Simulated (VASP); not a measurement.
A run of VASP 6.6.1 is set up as follows.

Contents of INCAR:

```
ALGO = Normal
EDIFF = 1E-7
ENCUT = 520
GGA = CA
ISIF = 2
ISMEAR = 0
LASPH = T
LCHARG = T
LELF = T
LREAL = F
LVHAR = T
LWAVE = F
NBANDS = 30
NELM = 80
PREC = Accurate
SIGMA = 0.05
```

Contents of KPOINTS:

```
k-points
0
Gamma
  6 6 6
```

The input POSCAR:

```
CsPbCl3
1.0
    5.6890750000      0.0000000000      0.0000000000
    0.0000000000      5.5209250000      0.0000000000
    0.0000000000      0.0000000000      5.6050000000
Cs Pb Cl
1 1 3
Direct
    0.0000000000      0.0000000000      0.0000000000
    0.5000000000      0.5000000000      0.5000000000
    0.0000000000      0.5000000000      0.5000000000
    0.5000000000      0.0000000000      0.5000000000
    0.5000000000      0.5000000000      0.0000000000
```

Potentials or basis: VASP PAW LDA potentials, release 64 (Cs_sv, Pb_d, Cl).

Run with:

```console
$ cat potpaw_LDA.64/Cs_sv/POTCAR potpaw_LDA.64/Pb_d/POTCAR potpaw_LDA.64/Cl/POTCAR > POTCAR
$ mpirun -np 1 vasp_std > vasp.out
```

Problem. Predict the band gap on the k mesh.

Solution. 1.59 eV.

Problem. What does it give for the pressure?

Solution. -1.2 GPa.

Stress tensor (GPa, compression positive):
```
-1.90  0.00  0.00
 0.00 -0.36  0.00
 0.00  0.00 -1.19
```

Caveat: the cell differs from its parent crystal (strain +0.0150 x Voigt [1, -1, 0, 0, 0, 0]); spin-orbit coupling is left out, which moves the levels of the heavy elements. A k mesh can miss the band edges.

Cost: the LDA single point behind this (5 atoms in its input) took 2.3 min of wall time on one MPI rank of AMD EPYC 9R45 (Zen 5). The host was shared, so the time is rough.
